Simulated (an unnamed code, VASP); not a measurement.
# Two plane-wave programs on Zn5O3

```
Zn O
1.0
    -1.54112    1.54112    9.96152
     1.54112   -1.54112    9.96152
     1.54112    1.54112   -9.96152
Zn O
5 3
Direct
  0.21810 0.21810 0.00000
  0.78190 0.78190 0.00000
  0.00000 0.00000 0.00000
  0.39104 0.39104 0.00000
  0.60896 0.60896 0.00000
  0.10886 0.10886 0.00000
  0.89114 0.89114 0.00000
  0.50000 0.50000 0.00000
```

Alike in both runs: functional PBE; k mesh 14 × 14 × 14; occupations gaussian, width 0.1 eV; no spin polarisation.

The unnamed code relaxed the structure, and its values are those at the end. VASP's run is a single point on that final structure, the one shown.

|  | VASP | unnamed code |
| --- | --- | --- |
| version | VASP 6.6.1 | unnamed code |
| potentials or method | VASP PAW PBE potentials, release 64 (Zn, O) | scalar-relativistic, plane waves, PAW |
| plane-wave cutoff (eV) | 520 | 420 |
| valence electrons in the cell | 78 | 78 |

The unnamed code gave:

| Property | Result |
| --- | --- |
| gap on the k mesh at the Fermi level (eV) | none |
| pressure (GPa) | 0.0 |
| rms of the force components (eV/Å) | 0.001 |

Question: Which values does VASP return?

Answer: gap on the k mesh at the Fermi level (eV): none; pressure (GPa): 0.6; rms of the force components (eV/Å): 0.009.

A gap of «none» marks a metal or a gap that the smearing closes. The functional is the same, so the differences come from potentials, cutoffs and numerics.

Run times:

- unnamed code: 8.1 min of wall time on 1 thread of an Arm Neoverse V2, started by `dft run input.yaml --threads 1 --pin off --max-ram 2560MiB --backend cpu --events-out ev --progress --plain --runs-dir out`.

Each run was timed once on a host shared with other jobs, which can slow it. The unnamed code's time covers its whole relaxation, of 6 steps. The unnamed code was a development build. These times show the scale of the cost.
